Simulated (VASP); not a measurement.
# W (P6_3/mmc) in VASP: notebook, part 2 of 3

VASP 6.6.1.

### Step 3. Single point, r2SCAN (15.00 Å³/atom)

This run uses another cell than the first one, of 15.00 Å³/atom.

File POSCAR:

```
W
1.0
    2.6810240712      0.0000000000      0.0000000000
   -1.3405120356      2.3218349538      0.0000000000
    0.0000000000      0.0000000000      4.8196653400
W
2
Direct
    0.3333333333      0.6666666667      0.2500000000
    0.6666666667      0.3333333333      0.7500000000
```

File INCAR.step1:

```
SYSTEM = W
PREC     = Accurate       ! precision mode
ENCUT    = 520            ! plane-wave cutoff, eV
ISMEAR   = -1             ! smearing method
SIGMA    = 0.1            ! smearing width, eV
LREAL    = .FALSE.        ! projectors in reciprocal space
LASPH    = .TRUE.         ! aspherical terms in the spheres
NELM     = 60             ! most SCF steps
NBANDS   = 21             ! bands
GGA      = PE             ! functional
ALGO     = Normal         ! electronic algorithm
EDIFF    = 1E-4           ! SCF threshold, eV
LWAVE    = .TRUE.         ! write WAVECAR
LCHARG   = .FALSE.        ! write CHGCAR
```

File INCAR.step2:

```
SYSTEM = W
PREC     = Accurate       ! precision mode
ENCUT    = 520            ! plane-wave cutoff, eV
EDIFF    = 1E-6           ! SCF threshold, eV
ISMEAR   = -1             ! smearing method
SIGMA    = 0.1            ! smearing width, eV
LREAL    = .FALSE.        ! projectors in reciprocal space
LASPH    = .TRUE.         ! aspherical terms in the spheres
NELM     = 60             ! most SCF steps
ALGO     = Normal         ! electronic algorithm
ISIF     = 2              ! what is computed and relaxed
LWAVE    = .FALSE.        ! write WAVECAR
LCHARG   = .FALSE.        ! write CHGCAR
METAGGA  = R2SCAN         ! meta-GGA
LMIXTAU  = .TRUE.       
NBANDS   = 21             ! bands
ISTART   = 1
```

File KPOINTS:

```
Automatic mesh
0
G
  15 15 7
  0 0 0
```

Potentials or basis: VASP PAW PBE potentials, release 64 (W_sv).

Started as:

```
$ cat potpaw_PBE.64/W_sv/POTCAR > POTCAR
$ cp INCAR.step1 INCAR
$ mpirun -np 1 vasp_std > vasp.out
$ cp INCAR.step2 INCAR
$ mpirun -np 1 vasp_std > vasp.out
```

OUTCAR:

```text
SYSTEM = W
   PREC = Accurate
   ENCUT = 520
   EDIFF = 1E-6
   ISMEAR = -1
   LREAL = .FALSE.
   LASPH = .TRUE.
   NELM = 60
   ISIF = 2
   METAGGA = R2SCAN
   ISTART = 1

 ion  position               nearest neighbor table
   1  0.333  0.667  0.250-   2 2.86   2 2.86   2 2.86   2 2.86   2 2.86   2 2.86
   2  0.667  0.333  0.750-   1 2.86   1 2.86   1 2.86   1 2.86   1 2.86   1 2.86

  LATTYP: Found a hexagonal cell.
 ALAT       =     2.6810240712
 C/A-ratio  =     1.7976956611

  Lattice vectors:

 A1 = (   2.6810240712,   0.0000000000,   0.0000000000)
 A2 = (  -1.3405120356,   2.3218349538,   0.0000000000)
 A3 = (   0.0000000000,   0.0000000000,   4.8196653400)

Analysis of symmetry for initial positions (statically):
=====================================================================
 Subroutine PRICEL returns:
 Original cell was already a primitive cell.

 Routine SETGRP: Setting up the symmetry group for a
 hexagonal supercell.

 Subroutine GETGRP returns: Found 24 space group operations
 (whereof 12 operations were pure point group operations)
 out of a pool of 24 trial point group operations.

The static configuration has the point symmetry D_3d.
 The point group associated with its full space group is D_6h.

Analysis of symmetry for dynamics (positions and initial velocities):
=====================================================================
 Subroutine PRICEL returns:
 Original cell was already a primitive cell.

 Routine SETGRP: Setting up the symmetry group for a
 hexagonal supercell.

 Subroutine GETGRP returns: Found 24 space group operations
 (whereof 12 operations were pure point group operations)
 out of a pool of 24 trial point group operations.

The dynamic configuration has the point symmetry D_3d.
 The point group associated with its full space group is D_6h.

 Subroutine INISYM returns: Found 24 space group operations
 (whereof 12 operations are pure point group operations),
 and found     1 'primitive' translations

----------------------------------------------------------------------------------------

                                     Primitive cell

  volume of cell :      30.0019

  direct lattice vectors                    reciprocal lattice vectors
     2.681024071  0.000000000  0.000000000     0.372991802  0.215346917  0.000000000
    -1.340512036  2.321834954  0.000000000     0.000000000  0.430693835  0.000000000
     0.000000000  0.000000000  4.819665340     0.000000000  0.000000000  0.207483286

  length of vectors
     2.681024071  2.681024071  4.819665340     0.430693835  0.430693835  0.207483286

  position of ions in fractional coordinates (direct lattice)
     0.333333333  0.666666667  0.250000000
     0.666666667  0.333333333  0.750000000

  ion indices of the primitive-cell ions
   primitive index   ion index
                 1           1
                 2           2

----------------------------------------------------------------------------------------

 KPOINTS: Automatic mesh

Automatic generation of k-mesh.
 Grid dimensions read from file:
 generate k-points for:   15   15    7

 Generating k-lattice:

  Cartesian coordinates                     Fractional coordinates (reciprocal lattice)
     0.024866120  0.014356461  0.000000000     0.066666667  0.000000000  0.000000000
     0.000000000  0.028712922  0.000000000     0.000000000  0.066666667  0.000000000
     0.000000000  0.000000000  0.029640469     0.000000000  0.000000000  0.142857143

  Length of vectors
     0.028712922  0.028712922  0.029640469

  Shift w.r.t. Gamma in fractional coordinates (k-lattice)
     0.000000000  0.000000000  0.000000000

 Subroutine IBZKPT returns following result:
 ===========================================

 Found    108 irreducible k-points:

 Following reciprocal coordinates:
            Coordinates               Weight
  0.000000  0.000000  0.000000      1.000000
  0.066667  0.000000  0.000000      6.000000
  0.133333  0.000000  0.000000      6.000000
  0.200000 -0.000000  0.000000      6.000000
  0.266667  0.000000  0.000000      6.000000
  0.333333  0.000000  0.000000      6.000000
[... 16 lines left out ...]
  0.333333  0.200000  0.000000     12.000000
  0.400000  0.200000  0.000000      6.000000
 [... further k-points ...]
   k-points           NKPTS =    108   k-points in BZ     NKDIM =    108   number of bands    NBANDS=     21
   number of dos      NEDOS =    301   number of ions     NIONS =      2
   total plane-waves  NPLWV =  14400
   dimension x,y,z NGX =    20 NGY =   20 NGZ =   36
   dimension x,y,z NGXF=    40 NGYF=   40 NGZF=   72
   ions per type =               2
   NGX,Y,Z   is equivalent  to a cutoff of  12.40, 12.40, 12.42 a.u.
   NGXF,Y,Z  is equivalent  to a cutoff of  24.80, 24.80, 24.84 a.u.
 SYSTEM =  W
   PREC   = accura    normal or accurate (medium, high low for compatibility)
   ISTART =      1    job   : 0-new  1-cont  2-samecut
   ICHARG =      0    charge: 1-file 2-atom 10-const
   ISPIN  =      1    spin polarized calculation?
   LNONCOLLINEAR =      F non collinear calculations
   LSORBIT =      F    spin-orbit coupling
   LASPH  =      T    aspherical Exc in radial PAW
   ENCUT  =  520.0 eV  38.22 Ry    6.18 a.u.   4.98  4.98  8.96*2*pi/ulx,y,z
   NELM   =     60;   NELMIN=  2; NELMDL=  0     # of ELM steps
   EDIFF  = 0.1E-05   stopping-criterion for ELM
   LREAL  =      F    real-space projection
   EDIFFG = 0.1E-04   stopping-criterion for IOM
   NSW    =      0    number of steps for IOM
   IBRION =     -1    ionic relax: 0-MD 1-quasi-New 2-CG
   NFREE  =      0    steps in history (QN), initial steepest desc. (CG)
   ISIF   =      2    stress and relaxation
   ISYM   =      2    0-nonsym 1-usesym 2-fastsym
   POTIM  = 0.5000    time-step for ionic-motion
   TEBEG  =    0.0;   TEEND  =   0.0 temperature during run
   PSTRESS=    0.0 pullay stress
   NELECT =      28.0000    total number of electrons
   NUPDOWN=      -1.0000    fix difference up-down
   EMIN   =  10.00;   EMAX   =-10.00  energy-range for DOS
   EFERMI =   0.00;   METHOD = LEGACY
   ISMEAR =    -1;   SIGMA  =   0.10  broadening in eV -4-tet -1-fermi 0-gaus
   EFERMI_NEDOS =   21; number of points for ismear=-14 and -15
   IALGO  =     38    algorithm
   IMIX   =      4    mixing-type and parameters
     AMIX     =   0.40;   BMIX     =  1.00
     AMIX_MAG =   1.60;   BMIX_MAG =  1.00
  volume/ion in A,a.u.               =      15.00       101.23
  Fermi-wavevector in a.u.,A,eV,Ry     =   1.599845  3.023268 34.824159  2.559503
  Thomas-Fermi vector in A             =   2.697074
   LORBIT       =      0    0 simple, 1 ext, 2 COOP (PROOUT), +10 PAW based schemes
   METAGGA = R2SCAN    functional components
   LHFCALC =     F    Hartree Fock is set to
   AEXX    =    0.0000 exact exchange contribution
   IVDW    =     0    specifies the selected vdW correction
   LEPSILON=     F    determine dielectric tensor
   LRPA    =     F    only Hartree local field effects (RPA)
 non-spin polarized calculation
  energy-cutoff  :      520.00
  volume of cell :       30.00
 maximum number of plane-waves:       834
 NGX is ok and might be reduce to    20

 number of electron      27.9999996 magnetization

 Free energy of the ion-electron system (eV)
  ---------------------------------------------------
  ext. energy  EPLUGINS =         0.00000000
  ---------------------------------------------------
  free energy    TOTEN  =      -101.34508194 eV

  energy without entropy =     -101.28529438  energy(sigma->0) =     -101.31518816

 E-fermi :  11.7712     XC(G=0): -15.2941

 val. band max:       11.7678394939   @ k =   0.0000   0.0000   0.1429
 cond. band min:      11.7786603144   @ k =   0.0667   0.0667   0.1429
 fundamental gap:      0.0108208205
 Fermi energy:        11.7712476295

 k-point     1 :       0.0000    0.0000    0.0000
  band No.  band energies     occupation
      1     -63.8388      2.00000
      2     -63.7217      2.00000
      3     -28.1584      2.00000
      4     -26.8606      2.00000
      5     -26.6018      2.00000
      6     -26.6018      2.00000
[... 13 lines left out ...]
     20      16.8471      0.00000
     21      22.1542      0.00000
[... 529 lines left out ...]
 k-point    24 :       0.4000    0.2000    0.0000
  band No.  band energies     occupation
      1     -63.6026      2.00000
      2     -63.5790      2.00000
      3     -28.0988      2.00000
      4     -27.9277      2.00000
      5     -27.4037      2.00000
      6     -27.3676      2.00000
[... 13 lines left out ...]
     20      21.5436      0.00000
     21      22.3805      0.00000

 [... further k-points ...]

------------------------ aborting loop because EDIFF is reached ----------------------------------------

  FORCE on cell =-STRESS in cart. coord.  units (eV):
  Direction    XX          YY          ZZ          XY          YZ          ZX
  --------------------------------------------------------------------------------------
  -------------------------------------------------------------------------------------
  Total        6.2061300      6.2061300      4.8773598      0.0000000      0.0000000      0.0000000
  in kB      331.4228944    331.4228944    260.4632389      0.0000000      0.0000000      0.0000000
  external PRESSURE =     307.7696759 kB  Pullay stress =       0.0000000 kB

 VOLUME and BASIS-vectors are now :
 -----------------------------------------------------------------------------
  energy-cutoff  :      520.00
  volume of cell :       30.00
      direct lattice vectors                 reciprocal lattice vectors
     2.681024071  0.000000000  0.000000000     0.372991802  0.215346917  0.000000000
    -1.340512036  2.321834954  0.000000000     0.000000000  0.430693835  0.000000000
     0.000000000  0.000000000  4.819665340     0.000000000  0.000000000  0.207483286

 POSITION                                       TOTAL-FORCE (eV/Angst)
 -----------------------------------------------------------------------------------
     -0.00000      1.54789      1.20492         0.000000      0.000000      0.000000
      1.34051      0.77394      3.61475        -0.000000     -0.000000      0.000000
 -----------------------------------------------------------------------------------
    total drift:                               -0.000000      0.000000     -0.000000

  FREE ENERGIE OF THE ION-ELECTRON SYSTEM (eV)
  ---------------------------------------------------
  free  energy   TOTEN  =      -101.3450819395 eV

  energy  without entropy=     -101.2852943822  energy(sigma->0) =     -101.31518816
```

Wall time 2.3 min (1 thread of Intel Xeon Platinum 8488C (Sapphire Rapids), shared host); peak memory 0.18 GiB.

What came out:

```yaml
Free_energy: -101.3451 eV
Pressure: 30.8 GPa
Band_gap_on_the_k_mesh: zero (bands 14 and 15 overlap by 1.91 eV)
```

Levels at points of the mesh, in eV from the Fermi level:
| k point | band 12 | band 13 | band 14 | band 15 | band 16 | band 17 |
| --- | --- | --- | --- | --- | --- | --- |
| (0.00, 0.00, 0.00) | -0.58 | -0.58 | -0.42 | 0.08 | 0.08 | 2.48 |

Caveat: the stress differs along the axes, from 26 to 33 GPa; the PAW data sets were made with another functional, which shifts forces and pressure a little; spin-orbit coupling is left out, which moves the levels of the heavy elements.

### Step 4. Single point, r2SCAN (15.65 Å³/atom)

This run uses another cell than the first one, of 15.65 Å³/atom.

File POSCAR:

```
W
1.0
    2.7193295903      0.0000000000      0.0000000000
   -1.3596647952      2.3550085065      0.0000000000
    0.0000000000      0.0000000000      4.8885270056
W
2
Direct
    0.3333333333      0.6666666667      0.2500000000
    0.6666666667      0.3333333333      0.7500000000
```

File INCAR.step1:

```
SYSTEM = W
ALGO = Normal ; EDIFF = 1E-4
ENCUT = 520 ; GGA = PE
ISMEAR = -1 ; LASPH = .TRUE.
LCHARG = .FALSE. ; LREAL = .FALSE.
LWAVE = .TRUE. ; NBANDS = 21
NELM = 60 ; PREC = Accurate
SIGMA = 0.1
```

File INCAR.step2:

```
SYSTEM = W
ALGO = Normal ; EDIFF = 1E-7
ENCUT = 520 ; ISIF = 2
ISMEAR = -1 ; ISTART = 1
LASPH = .TRUE. ; LCHARG = .TRUE.
LELF = .TRUE. ; LMIXTAU = .TRUE.
LREAL = .FALSE. ; LVHAR = .TRUE.
LWAVE = .FALSE. ; METAGGA = R2SCAN
NBANDS = 21 ; NELM = 60
PREC = Accurate ; SIGMA = 0.1
```

File KPOINTS:

```
k-points
0
G
  15 15 7
  0 0 0
```

Potentials or basis: VASP PAW PBE potentials, release 64 (W_sv).

Started as:

```
$ cat potpaw_PBE.64/W_sv/POTCAR > POTCAR
$ cp INCAR.step1 INCAR
$ mpirun -np 1 vasp_std > vasp.out
$ cp INCAR.step2 INCAR
$ mpirun -np 1 vasp_std > vasp.out
```

OUTCAR:

```text
SYSTEM = W
   EDIFF = 1E-7
   ENCUT = 520
   ISIF = 2
   ISMEAR = -1
   ISTART = 1
   LASPH = .TRUE.
   LREAL = .FALSE.
   METAGGA = R2SCAN
   NELM = 60
   PREC = Accurate

 ion  position               nearest neighbor table
   1  0.333  0.667  0.250-   2 2.91   2 2.91   2 2.91   2 2.91   2 2.91   2 2.91
   2  0.667  0.333  0.750-   1 2.91   1 2.91   1 2.91   1 2.91   1 2.91   1 2.91

  LATTYP: Found a hexagonal cell.
 ALAT       =     2.7193295903
 C/A-ratio  =     1.7976956611

  Lattice vectors:

[... 764 lines left out ...]
------------------------ aborting loop because EDIFF is reached ----------------------------------------

  FORCE on cell =-STRESS in cart. coord.  units (eV):
  Direction    XX          YY          ZZ          XY          YZ          ZX
  --------------------------------------------------------------------------------------
  -------------------------------------------------------------------------------------
  Total        3.0632278      3.0632278      2.4011142     -0.0000000     -0.0000000      0.0000000
  in kB      156.7680386    156.7680386    122.8827848     -0.0000000     -0.0000000      0.0000000
  external PRESSURE =     145.4729540 kB  Pullay stress =       0.0000000 kB

 VOLUME and BASIS-vectors are now :
 -----------------------------------------------------------------------------
  energy-cutoff  :      520.00
  volume of cell :       31.31
      direct lattice vectors                 reciprocal lattice vectors
     2.719329590  0.000000000  0.000000000     0.367737697  0.212313458  0.000000000
    -1.359664795  2.355008506  0.000000000     0.000000000  0.424626916  0.000000000
     0.000000000  0.000000000  4.888527006     0.000000000  0.000000000  0.204560596

 POSITION                                       TOTAL-FORCE (eV/Angst)
 -----------------------------------------------------------------------------------
     -0.00000      1.57001      1.22213         0.000000      0.000000      0.000000
      1.35966      0.78500      3.66640        -0.000000     -0.000000      0.000000
 -----------------------------------------------------------------------------------
    total drift:                               -0.000000      0.000000     -0.000000

  FREE ENERGIE OF THE ION-ELECTRON SYSTEM (eV)
  ---------------------------------------------------
  free  energy   TOTEN  =      -101.5281937418 eV

  energy  without entropy=     -101.4670645499  energy(sigma->0) =     -101.49762915
```

OUTCAR.step1:

```text
SYSTEM = W
   EDIFF = 1E-4
   ENCUT = 520
   GGA = PE
   ISMEAR = -1
[... 800 lines left out ...]
     -0.00000      1.57001      1.22213        -0.000000      0.000000      0.000000
      1.35966      0.78500      3.66640         0.000000     -0.000000      0.000000
 -----------------------------------------------------------------------------------
    total drift:                               -0.000000      0.000000     -0.000000

  FREE ENERGIE OF THE ION-ELECTRON SYSTEM (eV)
  ---------------------------------------------------
  free  energy   TOTEN  =       -24.8355616095 eV

  energy  without entropy=      -24.7690710454  energy(sigma->0) =      -24.80231633
```

OSZICAR.step1:

```text
N       E                     dE             d eps       ncg     rms          rms(c)
DAV:   1     0.294020466154E+03    0.29402E+03   -0.17260E+04  4568   0.158E+03
DAV:   2    -0.165326633271E+02   -0.31055E+03   -0.30305E+03  4869   0.468E+02
DAV:   3    -0.258718681588E+02   -0.93392E+01   -0.91471E+01  5162   0.818E+01
DAV:   4    -0.259622759290E+02   -0.90408E-01   -0.90227E-01  4836   0.843E+00
DAV:   5    -0.259631746557E+02   -0.89873E-03   -0.89871E-03  5104   0.863E-01    0.298E+01
DAV:   6    -0.250821030647E+02    0.88107E+00   -0.10289E+00  4914   0.994E+00    0.124E+01
DAV:   7    -0.248434658608E+02    0.23864E+00   -0.58902E-01  5075   0.692E+00    0.640E-01
DAV:   8    -0.248356262841E+02    0.78396E-02   -0.12420E-02  4666   0.114E+00    0.105E-01
DAV:   9    -0.248355616095E+02    0.64675E-04   -0.28423E-04  5121   0.153E-01
   1 F= -.24835562E+02 E0= -.24802316E+02  d E =-.664906E-01
```

It took 2.2 min on 1 thread of Intel Xeon Platinum 8488C (Sapphire Rapids), shared host; peak memory 0.18 GiB.

What came out:

| Quantity | Value |
| --- | --- |
| Free energy | -101.5282 eV |
| Pressure | 14.5 GPa |
| Band gap on the k mesh | zero (bands 14 and 15 overlap by 1.85 eV) |

Stress tensor (GPa, compression positive):
```
15.68  0.00  0.00
 0.00 15.68  0.00
 0.00  0.00 12.29
```

Levels at points of the mesh, in eV from the Fermi level:
```csv
k point,band 10,band 11,band 12,band 13,band 14,band 15,band 16,band 17,band 18,band 19
"(0.00, 0.00, 0.00)",-6.54,-2.10,-0.54,-0.50,-0.50,0.11,0.11,2.39,2.39,4.83
```

Caveat: the cell stands under pressure; the PAW data sets were made with another functional, which shifts forces and pressure a little; spin-orbit coupling is left out, which moves the levels of the heavy elements.

### Step 5. Single point, r2SCAN (16.31 Å³/atom)

This run uses another cell than the first one, of 16.31 Å³/atom.

File POSCAR:

```
W
1.0
    2.7565853101      0.0000000000      0.0000000000
   -1.3782926551      2.3872729063      0.0000000000
    0.0000000000      0.0000000000      4.9555014515
W
2
Direct
    0.3333333333      0.6666666667      0.2500000000
    0.6666666667      0.3333333333      0.7500000000
```

File INCAR.step1:

```
SYSTEM = W
PREC = Accurate ; ENCUT = 520
ISMEAR = -1 ; SIGMA = 0.1
LREAL = .FALSE. ; LASPH = .TRUE.
NELM = 60 ; NBANDS = 21
GGA = PE ; ALGO = Normal
EDIFF = 1E-4 ; LWAVE = .TRUE.
LCHARG = .FALSE.
```

File INCAR.step2:

```
SYSTEM = W
PREC = Accurate ; ENCUT = 520
EDIFF = 1E-6 ; ISMEAR = -1
SIGMA = 0.1 ; LREAL = .FALSE.
LASPH = .TRUE. ; NELM = 60
ALGO = Normal ; ISIF = 2
LWAVE = .FALSE. ; LCHARG = .FALSE.
METAGGA = R2SCAN ; LMIXTAU = .TRUE.
NBANDS = 21 ; ISTART = 1
```

File KPOINTS:

```
Automatic mesh
0
G
  15 15 7
  0 0 0
```

Started as:

```
$ cat potpaw_PBE.64/W_sv/POTCAR > POTCAR
$ cp INCAR.step1 INCAR
$ mpirun -np 1 vasp_std > vasp.out
$ cp INCAR.step2 INCAR
$ mpirun -np 1 vasp_std > vasp.out
```

It took 2.2 min on 1 thread of Intel Xeon Platinum 8488C (Sapphire Rapids), shared host; peak memory 0.2 GiB.

The run converged. Its results:

| Quantity | Value |
| --- | --- |
| Free energy | -101.5913 eV |
| Pressure | 1.2 GPa |
| Band gap on the k mesh | zero (bands 14 and 15 overlap by 1.79 eV) |

Stress tensor (GPa, compression positive):
```
1.35 0.00 0.00
0.00 1.35 0.00
0.00 0.00 0.99
```

Levels at points of the mesh, in eV from the Fermi level:
| k point | band 10 | band 11 | band 12 | band 13 | band 14 | band 15 | band 16 | band 17 | band 18 | band 19 |
| --- | --- | --- | --- | --- | --- | --- | --- | --- | --- | --- |
| (0.00, 0.00, 0.00) | -6.33 | -1.97 | -0.62 | -0.44 | -0.44 | 0.14 | 0.14 | 2.30 | 2.30 | 4.61 |

Caveat: the PAW data sets were made with another functional, which shifts forces and pressure a little; spin-orbit coupling is left out, which moves the levels of the heavy elements.

[end of part 2 of 3]

The gap in the log of VASP goes by the Fermi energy; the results here count the filled bands.